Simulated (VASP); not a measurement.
Crystal: BaTe.

```
Ba Te
1.0
     0.00000    3.91416    3.91416
     3.91416    0.00000    3.91416
     3.91416    3.91416    0.00000
Ba Te
1 1
Cartesian
  0.0000 0.0000 0.0000
  1.9571 1.9571 1.9571
```

Program: VASP 6.6.1. Alike in all runs: task single point; potentials or basis VASP PAW PBE potentials, release 64 (Ba_sv, Te); no spin polarisation; cell as given; k mesh 4 × 4 × 4; cutoff (eV) 520; smearing gaussian 0.01 eV.

Question: Order these runs on this cell by their band gap on the k mesh, lowest first.
A. level HF; share of exact exchange 1
B. level PBE0; share of exact exchange 0.25
C. level r2SCANh; share of exact exchange 0.1

Answer: C (3.42 eV), B (3.98 eV), A (8.24 eV).

Caveats: the structure was generated, so it needn't be the stable form of BaTe; spin-orbit coupling is left out, which moves the levels of the heavy elements.

A k mesh can miss the band edges.

Wall times with 2 atoms in the input: r2SCANh single point, 21 min; PBE0 single point, 26 min; HF single point, 30 min. They ran on one MPI rank of Intel Xeon Platinum 8375C (Ice Lake). Each time covers all that its run computed. The hosts were shared, so the times are rough.
